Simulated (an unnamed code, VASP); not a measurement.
CdP3: VASP beside the unnamed code

```xyz
8
Lattice="6.5075 0.0000 0.0000 -3.2537 5.6356 0.0000 0.0000 0.0000 4.8173" Properties=species:S:1:pos:R:3 pbc="T T T"
Cd    0.0000    3.7571    1.2043
Cd    3.2537    1.8785    3.6130
P    -0.8792    0.9946    1.2043
P     5.2065   -0.2641    3.6130
P     2.8320    4.3769    1.2043
P     4.1330    4.6411    3.6130
P    -1.9528    5.8998    1.2043
P     0.4217    1.2587    3.6130
```

Alike in both runs: functional PBE; k mesh 3 × 3 × 4; occupations gaussian, width 0.1 eV; no spin polarisation.

The unnamed code relaxed the structure, and its values are those at the end. VASP's run is a single point on that final structure, the one shown.

|  | VASP | unnamed code |
| --- | --- | --- |
| version | VASP 6.6.1 | unnamed code |
| potentials or method | VASP PAW PBE potentials, release 64 (Cd, P) | scalar-relativistic, plane waves, PAW |
| plane-wave cutoff (eV) | 520 | 420 |
| valence electrons in the cell | 54 | 70 |

The unnamed code gave:

* gap on the k mesh at the Fermi level (eV): none
* pressure (GPa): 0.0
* rms of the force components (eV/Å): 0.009

Q: Which values does VASP return?

A: gap on the k mesh at the Fermi level (eV): none; pressure (GPa): -0.1; rms of the force components (eV/Å): 0.048.

A gap of «none» marks a metal or a gap that the smearing closes. The functional is the same, so the differences come from potentials, cutoffs and numerics. VASP's potentials hold 54 valence electrons a cell and the unnamed code's 70, so a difference there can come from the potentials and not from the codes.

The k mesh is coarse, so the values compare programs but aren't converged.

Cost of the runs:

- unnamed code: 67 s of wall time on 1 thread of an Arm Neoverse V1, started by `dft run input.yaml --threads 1 --pin off --max-ram 2560MiB --backend cpu --events-out ev --progress --plain --runs-dir out`.

Each run was timed once on a host shared with other jobs, which can slow it. The unnamed code's time covers its whole relaxation, of 13 steps. The unnamed code was a development build.
